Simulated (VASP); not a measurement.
# Al5Cu3 (Im-3m) in VASP: single point with PBE

Aim: the single point of Al5Cu3 with PBE.

Program: VASP 6.6.1. These are calculated values, not measurements. Logs are shortened: lines on timing, memory, paths and dates and some standing lists are left out, and cuts for length are marked.

### Step 1. The cell of the first run

Symmetry: Im-3m, No. 229, cubic system. The conventional cell has a = 6.158 Å, b = 6.158 Å, c = 6.158 Å, α = 90.00°, β = 90.00°, γ = 90.00°. Within 3.5 Å of Al (site symmetry -3m) lie 8 Al at 2.67 to 3.08 Å and 6 Cu at 2.67 Å. Al (site symmetry m-3m) has 8 Al at 2.67 Å and 6 Cu at 3.08 Å within 3.5 Å. Cu (site symmetry 4/mmm) has 10 Al at 2.67 to 3.08 Å and 4 Cu at 3.08 Å within 3.5 Å.

The cell was generated, and may not be a known phase.

### Step 2. Single point, PBE

File INCAR:

```
SYSTEM = Al5Cu3
ALGO = Normal ; EDIFF = 1E-6
ENCUT = 600 ; GGA = PE
GGA_COMPAT = .False. ; ISIF = 2
ISMEAR = 0 ; LASPH = .True.
LCHARG = .False. ; LREAL = .False.
LWAVE = .False. ; NBANDS = 34
NELM = 120 ; PREC = Accurate
SIGMA = 0.2
```

File KPOINTS:

```
k-points
0
Gamma
  4 4 4
  0 0 0
```

File POSCAR:

```
Al5Cu3
1.0
   -3.0792214989      3.0792214989      3.0792214989
    3.0792214989     -3.0792214989      3.0792214989
    3.0792214989      3.0792214989     -3.0792214989
Al Cu
5 3
Direct
    0.5000000000      0.5000000000      0.5000000000
    0.0000000000      0.0000000000      0.5000000000
    0.0000000000      0.5000000000      0.0000000000
    0.5000000000      0.0000000000      0.0000000000
    0.0000000000      0.0000000000      0.0000000000
    0.0000000000      0.5000000000      0.5000000000
    0.5000000000      0.0000000000      0.5000000000
    0.5000000000      0.5000000000      0.0000000000
```

Potentials or basis: VASP PAW PBE potentials, release 64 (Al, Cu).

Command:

```sh
$ cat potpaw_PBE.64/Al/POTCAR potpaw_PBE.64/Cu/POTCAR > POTCAR
$ mpirun -np 1 vasp_std > vasp.out
```

OUTCAR:

```text
SYSTEM = Al5Cu3
   EDIFF = 1E-6
   ENCUT = 600
   GGA = PE
   ISIF = 2
   ISMEAR = 0
   LASPH = .True.
   LREAL = .False.
   NELM = 120
   PREC = Accurate

 ion  position               nearest neighbor table
   1  0.500  0.500  0.500-   5 2.67   6 2.67   7 2.67   8 2.67   8 2.67   7 2.67   6 2.67   5 2.67
                             4 3.08   4 3.08   2 3.08   3 3.08   2 3.08   3 3.08
   2  0.000  0.000  0.500-   5 2.67   6 2.67   7 2.67   8 2.67   5 2.67   6 2.67   7 2.67   8 2.67
                             4 3.08   3 3.08   1 3.08   4 3.08   1 3.08   3 3.08
   3  0.000  0.500  0.000-   5 2.67   6 2.67   7 2.67   8 2.67   6 2.67   5 2.67   8 2.67   7 2.67
                             4 3.08   2 3.08   1 3.08   1 3.08   4 3.08   2 3.08
   4  0.500  0.000  0.000-   5 2.67   6 2.67   7 2.67   8 2.67   7 2.67   8 2.67   5 2.67   6 2.67
                             3 3.08   1 3.08   1 3.08   2 3.08   3 3.08   2 3.08
   5  0.000  0.000  0.000-   1 2.67   2 2.67   3 2.67   4 2.67   2 2.67   3 2.67   4 2.67   1 2.67

   6  0.000  0.500  0.500-   1 2.67   2 2.67   3 2.67   4 2.67   3 2.67   2 2.67   1 2.67   4 2.67

   7  0.500  0.000  0.500-   1 2.67   2 2.67   3 2.67   4 2.67   4 2.67   1 2.67   2 2.67   3 2.67

   8  0.500  0.500  0.000-   1 2.67   2 2.67   3 2.67   4 2.67   1 2.67   4 2.67   3 2.67   2 2.67

  LATTYP: Found a body centered cubic cell.
 ALAT       =     6.1584429978

  Lattice vectors:

 A1 = (  -3.0792214989,   3.0792214989,   3.0792214989)
 A2 = (   3.0792214989,  -3.0792214989,   3.0792214989)
 A3 = (   3.0792214989,   3.0792214989,  -3.0792214989)

Analysis of symmetry for initial positions (statically):
=====================================================================
 Subroutine PRICEL returns:
 Original cell was already a primitive cell.

 Routine SETGRP: Setting up the symmetry group for a
 body centered cubic supercell.

 Subroutine GETGRP returns: Found 48 space group operations
 (whereof 48 operations were pure point group operations)
 out of a pool of 48 trial point group operations.

The static configuration has the point symmetry O_h .

Analysis of symmetry for dynamics (positions and initial velocities):
=====================================================================
 Subroutine PRICEL returns:
 Original cell was already a primitive cell.

 Routine SETGRP: Setting up the symmetry group for a
 body centered cubic supercell.

 Subroutine GETGRP returns: Found 48 space group operations
 (whereof 48 operations were pure point group operations)
 out of a pool of 48 trial point group operations.

The dynamic configuration has the point symmetry O_h .

 Subroutine INISYM returns: Found 48 space group operations
 (whereof 48 operations are pure point group operations),
 and found     1 'primitive' translations

----------------------------------------------------------------------------------------

                                     Primitive cell

  volume of cell :     116.7838

  direct lattice vectors                    reciprocal lattice vectors
    -3.079221499  3.079221499  3.079221499     0.000000000  0.162378705  0.162378705
     3.079221499 -3.079221499  3.079221499     0.162378705  0.000000000  0.162378705
     3.079221499  3.079221499 -3.079221499     0.162378705  0.162378705  0.000000000

  length of vectors
     5.333368084  5.333368084  5.333368084     0.229638167  0.229638167  0.229638167

  position of ions in fractional coordinates (direct lattice)
     0.500000000  0.500000000  0.500000000
     0.000000000  0.000000000  0.500000000
     0.000000000  0.500000000  0.000000000
     0.500000000  0.000000000  0.000000000
     0.000000000  0.000000000  0.000000000
     0.000000000  0.500000000  0.500000000
     0.500000000  0.000000000  0.500000000
     0.500000000  0.500000000  0.000000000

  ion indices of the primitive-cell ions
   primitive index   ion index
                 1           1
                 2           2
                 3           3
                 4           4
                 5           5
                 6           6
                 7           7
                 8           8

----------------------------------------------------------------------------------------

 KPOINTS: k-points

Automatic generation of k-mesh.
 Grid dimensions read from file:
 generate k-points for:    4    4    4

 Generating k-lattice:

  Cartesian coordinates                     Fractional coordinates (reciprocal lattice)
     0.000000000  0.040594676  0.040594676     0.250000000  0.000000000  0.000000000
     0.040594676  0.000000000  0.040594676     0.000000000  0.250000000  0.000000000
     0.040594676  0.040594676  0.000000000     0.000000000  0.000000000  0.250000000

  Length of vectors
     0.057409542  0.057409542  0.057409542

  Shift w.r.t. Gamma in fractional coordinates (k-lattice)
     0.000000000  0.000000000  0.000000000

 Subroutine IBZKPT returns following result:
 ===========================================

 Found      8 irreducible k-points:

 Following reciprocal coordinates:
            Coordinates               Weight
  0.000000  0.000000  0.000000      1.000000
  0.250000  0.000000  0.000000     12.000000
  0.500000  0.000000  0.000000      6.000000
  0.250000  0.250000  0.000000     24.000000
  0.250000  0.250000  0.250000      2.000000
 -0.250000  0.250000  0.250000      6.000000
  0.500000  0.500000  0.250000     12.000000
  0.500000  0.500000  0.500000      1.000000
   k-points           NKPTS =      8   k-points in BZ     NKDIM =      8   number of bands    NBANDS=     34
   number of dos      NEDOS =    301   number of ions     NIONS =      8
   total plane-waves  NPLWV = 110592
   dimension x,y,z NGX =    48 NGY =   48 NGZ =   48
   dimension x,y,z NGXF=    96 NGYF=   96 NGZF=   96
   ions per type =               5   3
   NGX,Y,Z   is equivalent  to a cutoff of  14.96, 14.96, 14.96 a.u.
   NGXF,Y,Z  is equivalent  to a cutoff of  29.92, 29.92, 29.92 a.u.
 SYSTEM =  Al5Cu3
   PREC   = accura    normal or accurate (medium, high low for compatibility)
   ISTART =      0    job   : 0-new  1-cont  2-samecut
   ICHARG =      2    charge: 1-file 2-atom 10-const
   ISPIN  =      1    spin polarized calculation?
   LNONCOLLINEAR =      F non collinear calculations
   LSORBIT =      F    spin-orbit coupling
   LASPH  =      T    aspherical Exc in radial PAW
   ENCUT  =  600.0 eV  44.10 Ry    6.64 a.u.  10.65 10.65 10.65*2*pi/ulx,y,z
   NELM   =    120;   NELMIN=  2; NELMDL= -5     # of ELM steps
   EDIFF  = 0.1E-05   stopping-criterion for ELM
   LREAL  =      F    real-space projection
   EDIFFG = 0.1E-04   stopping-criterion for IOM
   NSW    =      0    number of steps for IOM
   IBRION =     -1    ionic relax: 0-MD 1-quasi-New 2-CG
   NFREE  =      0    steps in history (QN), initial steepest desc. (CG)
   ISIF   =      2    stress and relaxation
   ISYM   =      2    0-nonsym 1-usesym 2-fastsym
   POTIM  = 0.5000    time-step for ionic-motion
   TEBEG  =    0.0;   TEEND  =   0.0 temperature during run
   PSTRESS=    0.0 pullay stress
   NELECT =      48.0000    total number of electrons
   NUPDOWN=      -1.0000    fix difference up-down
   EMIN   =  10.00;   EMAX   =-10.00  energy-range for DOS
   EFERMI =   0.00;   METHOD = LEGACY
   ISMEAR =     0;   SIGMA  =   0.20  broadening in eV -4-tet -1-fermi 0-gaus
   EFERMI_NEDOS =   21; number of points for ismear=-14 and -15
   IALGO  =     38    algorithm
   IMIX   =      4    mixing-type and parameters
     AMIX     =   0.40;   BMIX     =  1.00
     AMIX_MAG =   1.60;   BMIX_MAG =  1.00
  volume/ion in A,a.u.               =      14.60        98.51
  Fermi-wavevector in a.u.,A,eV,Ry     =   1.217197  2.300169 20.157974  1.481569
  Thomas-Fermi vector in A             =   2.352526
   LORBIT       =      0    0 simple, 1 ext, 2 COOP (PROOUT), +10 PAW based schemes
   GGA     = PE    functional components
   LHFCALC =     F    Hartree Fock is set to
   AEXX    =    0.0000 exact exchange contribution
   IVDW    =     0    specifies the selected vdW correction
   LEPSILON=     F    determine dielectric tensor
   LRPA    =     F    only Hartree local field effects (RPA)
 non-spin polarized calculation
 Gauss-broadening in eV      SIGMA  =   0.20
  energy-cutoff  :      600.00
  volume of cell :      116.78
 maximum number of plane-waves:      3928
 NGX is ok and might be reduce to    48

 number of electron      47.9999977 magnetization

 Free energy of the ion-electron system (eV)
  ---------------------------------------------------
  ext. energy  EPLUGINS =         0.00000000
  ---------------------------------------------------
  free energy    TOTEN  =       -30.10467344 eV

  energy without entropy =      -30.06818431  energy(sigma->0) =      -30.08642888

 E-fermi :   8.2496     XC(G=0): -11.0063

 val. band max:        8.2443526463   @ k =   0.2500   0.0000   0.0000
 cond. band min:       8.5606792330   @ k =   0.2500   0.0000   0.0000
 fundamental gap:      0.3163265868
 Fermi energy:         8.2496282375

 k-point     1 :       0.0000    0.0000    0.0000
  band No.  band energies     occupation
      1      -2.7644      2.00000
      2       2.8061      2.00000
      3       2.8061      2.00000
      4       2.8061      2.00000
      5       3.6041      2.00000
      6       4.0199      2.00000
[... 26 lines left out ...]
     33      13.7736      0.00000
     34      16.8742      0.00000

 k-point     2 :       0.2500    0.0000    0.0000
  band No.  band energies     occupation
      1      -2.2755      2.00000
      2       1.3828      2.00000
      3       2.3741      2.00000
      4       2.7306      2.00000
      5       3.2694      2.00000
      6       3.3244      2.00000
[... 26 lines left out ...]
     33      14.7021      0.00000
     34      15.1298      0.00000
[... 183 lines left out ...]
     33      13.6307      0.00000
     34      13.6957      0.00000

 k-point     8 :       0.5000    0.5000    0.5000
  band No.  band energies     occupation
      1       0.3861      2.00000
      2       0.9720      2.00000
      3       0.9720      2.00000
      4       0.9720      2.00000
      5       1.5567      2.00000
      6       1.5567      2.00000
[... 26 lines left out ...]
     33      15.1999      0.00000
     34      15.2003      0.00000

------------------------ aborting loop because EDIFF is reached ----------------------------------------

  FORCE on cell =-STRESS in cart. coord.  units (eV):
  Direction    XX          YY          ZZ          XY          YZ          ZX
  --------------------------------------------------------------------------------------
  -------------------------------------------------------------------------------------
  Total       -0.0982262     -0.0982262     -0.0982262     -0.0000000     -0.0000000     -0.0000000
  in kB       -1.3475815     -1.3475815     -1.3475815     -0.0000000     -0.0000000     -0.0000000
  external PRESSURE =      -1.3475815 kB  Pullay stress =       0.0000000 kB

 VOLUME and BASIS-vectors are now :
 -----------------------------------------------------------------------------
  energy-cutoff  :      600.00
  volume of cell :      116.78
      direct lattice vectors                 reciprocal lattice vectors
    -3.079221499  3.079221499  3.079221499     0.000000000  0.162378705  0.162378705
     3.079221499 -3.079221499  3.079221499     0.162378705  0.000000000  0.162378705
     3.079221499  3.079221499 -3.079221499     0.162378705  0.162378705  0.000000000

 POSITION                                       TOTAL-FORCE (eV/Angst)
 -----------------------------------------------------------------------------------
      1.53961      1.53961      1.53961         0.000000     -0.000000     -0.000000
      1.53961      1.53961     -1.53961        -0.000000      0.000000     -0.000000
      1.53961     -1.53961      1.53961         0.000000     -0.000000     -0.000000
     -1.53961      1.53961      1.53961         0.000000      0.000000     -0.000000
      0.00000      0.00000      0.00000        -0.000000      0.000000     -0.000000
      3.07922      0.00000      0.00000        -0.000000     -0.000000      0.000000
      0.00000      3.07922      0.00000         0.000000     -0.000000      0.000000
      0.00000      0.00000      3.07922        -0.000000      0.000000     -0.000000
 -----------------------------------------------------------------------------------
    total drift:                               -0.000000     -0.000000      0.000000

  FREE ENERGIE OF THE ION-ELECTRON SYSTEM (eV)
  ---------------------------------------------------
  free  energy   TOTEN  =       -30.1046734431 eV

  energy  without entropy=      -30.0681843100  energy(sigma->0) =      -30.08642888
```

Run time: 64 s. Hardware: 1 thread of Intel Xeon (Emerald Rapids), shared host; peak memory 0.32 GiB.

What came out:

```
Free energy            : -30.1047 eV
Pressure               : -0.1 GPa
Band gap on the k mesh : zero (bands 24 and 25 overlap by 2.20 eV)
```

Levels at points of the mesh, in eV from the Fermi level:
```tsv
k point	band 21	band 22	band 23	band 24	band 25	band 26	band 27	band 28
(0.00, 0.00, 0.00)	-3.20	-3.00	-1.71	-1.03	-1.03	-0.82	-0.82	-0.82
(0.50, 0.00, 0.00)	-2.61	-1.08	-0.97	-0.45	0.31	1.89	2.71	3.02
(0.50, 0.50, 0.50)	-2.83	0.48	0.48	0.48	1.31	1.31	1.31	1.39
```

Caveat: the k points lie up to 0.36 Å⁻¹ apart, too coarse for converged energies and pressures of a metal.

The gap in the log of VASP goes by the Fermi energy; the results here count the filled bands.